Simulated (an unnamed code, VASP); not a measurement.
Si: VASP beside the unnamed code

INCAR

```
SYSTEM = Si
PREC = Accurate
ENCUT = 520
EDIFF = 1E-7
ISMEAR = 0
SIGMA = 0.2
LREAL = .False.
LASPH = .True.
NELM = 80
ALGO = Normal
ISIF = 2
LWAVE = .False.
LCHARG = .False.
GGA = PE
NBANDS = 26
```

File KPOINTS:

```
regular mesh
0
Gamma
  4 4 4
  0 0 0
```

POSCAR

```
Si
1.0
    5.0649289360      0.0000000000      0.0000000000
    0.0000000000      5.0649289360      0.0000000000
    0.0000000000      0.0000000000      5.0649289360
Si
8
Direct
    0.2500000000      0.2500000000      0.2500000000
    0.2500000000      0.2500000000      0.7500000000
    0.2500000000      0.7500000000      0.2500000000
    0.2500000000      0.7500000000      0.7500000000
    0.7500000000      0.2500000000      0.2500000000
    0.7500000000      0.2500000000      0.7500000000
    0.7500000000      0.7500000000      0.2500000000
    0.7500000000      0.7500000000      0.7500000000
```

Input for the unnamed code:

```yaml
crystal:
  lattice:
    - [5.064928936, 0.0, 0.0]
    - [0.0, 5.064928936, 0.0]
    - [0.0, 0.0, 5.064928936]
  atoms:
    - { symbol: Si, position: [0.25, 0.25, 0.25] }
    - { symbol: Si, position: [0.25, 0.25, 0.75] }
    - { symbol: Si, position: [0.25, 0.75, 0.25] }
    - { symbol: Si, position: [0.25, 0.75, 0.75] }
    - { symbol: Si, position: [0.75, 0.25, 0.25] }
    - { symbol: Si, position: [0.75, 0.25, 0.75] }
    - { symbol: Si, position: [0.75, 0.75, 0.25] }
    - { symbol: Si, position: [0.75, 0.75, 0.75] }
basis:
  ecutwfc: 420
kpoints:
  mp_grid: { grid: [4, 4, 4] }
hamiltonian:
  xc: pbe
scf:
  occupations: { method: gaussian, width: 0.2 }
  lower_state_search: "off"
output:
  forces: true
  stress: true
  eigenvalues: true
```

Alike in both runs: task single point; functional PBE; k mesh 4 × 4 × 4; occupations gaussian, width 0.2 eV; no spin polarisation.

|  | VASP | unnamed code |
| --- | --- | --- |
| version | VASP 6.6.1 | unnamed code |
| potentials or method | VASP PAW PBE potentials, release 64 (Si) | scalar-relativistic, plane waves, PAW |
| plane-wave cutoff (eV) | 520 | 420 |
| valence electrons in the cell | 32 | 32 |

|  | VASP | unnamed code | unnamed code less VASP |
| --- | --- | --- | --- |
| gap on the k mesh at the Fermi level (eV) | none | none | - |
| pressure (GPa) | 0.2 | 0.2 | +0.05 |

A gap of «none» marks a metal or a gap that the smearing closes.

How long it took:

|  | VASP | unnamed code |
| --- | --- | --- |
| wall time | not given | 2.1 s |
| run on | 1 core | 1 thread |
| processor | AMD EPYC 7R13 | Arm Neoverse V2 |
| launch command | `mpirun -np 1 vasp_std > vasp.out` | `dft run input.yaml --threads 1 --pin off --max-ram 2560MiB --backend cpu --events-out ev --progress --plain --runs-dir out` |

Each time is that of a single run on a shared host, so it is rough. A run may also have computed things that aren't shown. The unnamed code was a development build.
